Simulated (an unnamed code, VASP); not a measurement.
# Ta in VASP and in the unnamed code

```
Ta
1.0
    -1.70764    1.70764    1.70764
     1.70764   -1.70764    1.70764
     1.70764    1.70764   -1.70764
Ta
1
Direct
  0.00000 0.00000 0.00000
```

Alike in both runs: task single point; functional PBE; k mesh 18 × 18 × 18; occupations gaussian, width 0.1 eV; non-collinear spin, spin-orbit coupling.

```csv
,VASP,unnamed code
version,VASP 6.6.1,unnamed code
potentials or method,"VASP PAW PBE potentials, release 64 (Ta_pv)","plane waves, PAW"
plane-wave cutoff (eV),500,420
valence electrons in the cell,11,13
```

```csv
,VASP,unnamed code,unnamed code less VASP
pressure (GPa),-14.2,-14.2,+0.04
```

VASP's potentials hold 11 valence electrons a cell and the unnamed code's 13, so a difference there can come from the potentials and not from the codes.

Run times:

|  | VASP | unnamed code |
| --- | --- | --- |
| wall time | not given | 8.5 s |
| run on | 1 core | 1 thread |
| processor | virtual AMD Turin | Intel Xeon Platinum 8375C (Ice Lake) |
| launch command | `mpirun -np 1 vasp_ncl > vasp.out` | `dft run input.yaml --threads 1 --pin off --max-ram 3072MiB --backend cpu --events-out ev --progress --plain --runs-dir out` |

Each time is that of a single run on a shared host, so it is rough. A run may also have computed things that aren't shown. The unnamed code was a development build.
